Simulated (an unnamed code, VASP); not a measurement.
## Two plane-wave programs on Mg3TiCu4

```
Mg Ti Cu
1.0
     6.33892    0.00000    0.00000
     0.00000    6.33892    0.00000
     0.00000    0.00000    3.08618
Mg Ti Cu
3 1 4
Cartesian
  0.0000 0.0000 1.5431
  3.1695 0.0000 1.5431
  0.0000 3.1695 1.5431
  3.1695 3.1695 1.5431
  4.6647 4.6647 0.0000
  1.6742 1.6742 0.0000
  1.6742 4.6647 0.0000
  4.6647 1.6742 0.0000
```

Alike in both runs: functional PBE; k mesh 6 × 6 × 10; occupations gaussian, width 0.1 eV; no spin polarisation.

The unnamed code relaxed the structure, and its values are those at the end. VASP's run is a single point on that final structure, the one shown.

|  | VASP | unnamed code |
| --- | --- | --- |
| version | VASP 6.6.1 | unnamed code |
| potentials or method | VASP PAW PBE potentials, release 64 (Mg, Ti_sv, Cu) | scalar-relativistic, plane waves, PAW |
| plane-wave cutoff (eV) | 520 | 420 |
| valence electrons in the cell | 62 | 118 |

VASP gave:

| Item | Value |
| --- | --- |
| gap on the k mesh at the Fermi level (eV) | none |
| pressure (GPa) | 0.1 |
| rms of the force components (eV/Å) | 0.008 |

Which values does the unnamed code return?

gap on the k mesh at the Fermi level (eV): none; pressure (GPa): 0.0; rms of the force components (eV/Å): 0.000.

A gap of «none» marks a metal or a gap that the smearing closes. VASP's potentials hold 62 valence electrons a cell and the unnamed code's 118, so a difference there can come from the potentials and not from the codes.

Run times:

- unnamed code: 6.6 min of wall time on 1 thread of an Arm Neoverse V1, started by `dft run input.yaml --threads 1 --pin off --max-ram 2560MiB --backend cpu --events-out ev --progress --plain --runs-dir out`.

Each run was timed once on a shared host, so it is rough. The unnamed code's time covers its whole relaxation, of 11 steps. The unnamed code was a development build.
